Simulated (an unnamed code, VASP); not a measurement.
# One calculation of TePb, two programs

Contents of POSCAR:

```
TePb
1.0
    0.0000000000      3.2678368488      3.2678368488
    3.2678368488      0.0000000000      3.2678368488
    3.2678368488      3.2678368488      0.0000000000
Pb Te
1 1
Direct
    0.0000000000      0.0000000000      0.0000000000
    0.5000000000      0.5000000000      0.5000000000
```

Contents of INCAR.step1:

```
SYSTEM = TePb
  PREC = Accurate
  ENCUT = 520
  ISMEAR = -1
  SIGMA = 0.02
  LREAL = .False.
  LASPH = .True.
  NELM = 150
  MAGMOM = 0 0 0 0 0 0
  LSORBIT = .True.
  GGA_COMPAT = .False.
  NBANDS = 32
  GGA = PE
  ALGO = Normal
  EDIFF = 1E-4
  LWAVE = .True.
  LCHARG = .False.
```

Contents of INCAR.step2:

```
SYSTEM = TePb
  PREC = Accurate
  ENCUT = 520
  EDIFF = 1E-6
  ISMEAR = -1
  SIGMA = 0.02
  LREAL = .False.
  LASPH = .True.
  NELM = 150
  ALGO = Normal
  ISIF = 2
  LWAVE = .False.
  LCHARG = .False.
  MAGMOM = 0 0 0 0 0 0
  LORBIT = 11
  LSORBIT = .True.
  GGA_COMPAT = .False.
  LORBMOM = .True.
  METAGGA = R2SCAN
  LMIXTAU = .True.
  NBANDS = 32
  ISTART = 1
```

Contents of KPOINTS:

```
Automatic mesh
0
Gamma
  8 8 8
  0 0 0
```

Input for the unnamed code:

```yaml
crystal:
  lattice:
    - [0.0, 3.2678368488, 3.2678368488]
    - [3.2678368488, 0.0, 3.2678368488]
    - [3.2678368488, 3.2678368488, 0.0]
  atoms:
    - { symbol: Pb, position: [0.0, 0.0, 0.0] }
    - { symbol: Te, position: [0.5, 0.5, 0.5] }
kpoints:
  mp_grid: { grid: [8, 8, 8] }
  band_path:
    path:
      - [0.0, 0.0, 0.0]
      - [0.5, 0.0, 0.5]
      - [0.625, 0.25, 0.625]
      - [0.375, 0.375, 0.75]
      - [0.5, 0.5, 0.5]
      - [0.5, 0.25, 0.75]
      - [0.0, 0.0, 0.5]
    npoints: 1
hamiltonian:
  xc: r2scan
scf:
  occupations: { method: fermi_dirac, width: 0.02 }
  n_extra_bands: 8
magnetization:
  noncollinear: true
  spin_orbit: true
output:
  forces: true
  stress: true
  eigenvalues: true
```

Alike in both runs: task single point; functional r2SCAN; k mesh 8 × 8 × 8; occupations fermi-dirac, width 0.02 eV; non-collinear spin, spin-orbit coupling.

```csv
,VASP,unnamed code
version,VASP 6.6.1,unnamed code
potentials or method,"VASP PAW PBE potentials, release 64 (Pb_d, Te)","plane waves, PAW"
plane-wave cutoff (eV),520,500
valence electrons in the cell,20,30
```

```tsv
	VASP	unnamed code	unnamed code less VASP
pressure (GPa)	-0.1	-0.2	-0.08
```

VASP's potentials were made for PBE, not for r2SCAN. With one functional, cell and mesh, what is left measures potentials, basis and numerics. VASP's potentials hold 20 valence electrons a cell and the unnamed code's 30, so a difference there can come from the potentials and not from the codes.

Run times:

|  | unnamed code | VASP |
| --- | --- | --- |
| wall time | 4.4 s | not given |
| run on | 2 threads | 1 core |
| processor | AMD EPYC 7R13 (Zen 3) | AMD EPYC 7R13 (Zen 3) |
| GPUs | 1 NVIDIA H100 GPU | none |
| launch command | not recorded | `mpirun -np 1 vasp_ncl > vasp.out` |

Each time is that of a single run on a host shared with other jobs, which can slow it. A run may also have computed things that aren't shown. The unnamed code was a development build.
